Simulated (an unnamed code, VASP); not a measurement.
**Two plane-wave programs on SiH2C**

```
C Si H
1.0
     3.10332    0.00000    0.00000
    -1.55166    2.62036    0.00000
     0.00000    0.00000   29.87067
C Si H
1 1 2
Cartesian
  0.0000 1.7376 10.2981
  1.5517 0.8774 9.7182
  0.0000 1.7391 11.3980
  1.5517 0.8867 8.2312
```

Change from the starting cell: uniaxial y strain -2.5%.

Alike in both runs: task single point; functional HSE06; k mesh 6 × 6 × 1; no spin polarisation.

```csv
,VASP,unnamed code
version,VASP 6.6.1,unnamed code
potentials or method,"VASP PAW PBE potentials, release 64 (C, Si, H)","plane waves, PAW"
plane-wave cutoff (eV),520,420
occupations,"gaussian, width 0.01 eV",fixed
valence electrons in the cell,10,10
```

|  | VASP | unnamed code | unnamed code less VASP |
| --- | --- | --- | --- |
| gap on the k mesh at the Fermi level (eV) | 4.27 | 4.34 | +0.078 |
| rms of the force components (eV/Å) | 0.003 | 0.018 | +0.0144 |

Atom by atom the forces differ by 0.020 eV/Å (rms over components). The unnamed code's warnings: stress exchange threshold loose, stress scf threshold loose.

Time and hardware:

|  | VASP | unnamed code |
| --- | --- | --- |
| wall time | not given | 34 s |
| run on | 1 core | 4 threads |
| processor | virtual AMD Turin | Arm Neoverse V2 |
| launch command | `mpirun -np 1 vasp_std > vasp.out` | `dft run input.yaml --threads 4 --pin off --max-ram 5529MiB --backend cpu --events-out ev --progress --plain --runs-dir out` |

Each run was timed once on a host shared with other jobs, which can slow it. A run may also have computed things that aren't shown. The unnamed code was a development build. These times show the scale of the cost.
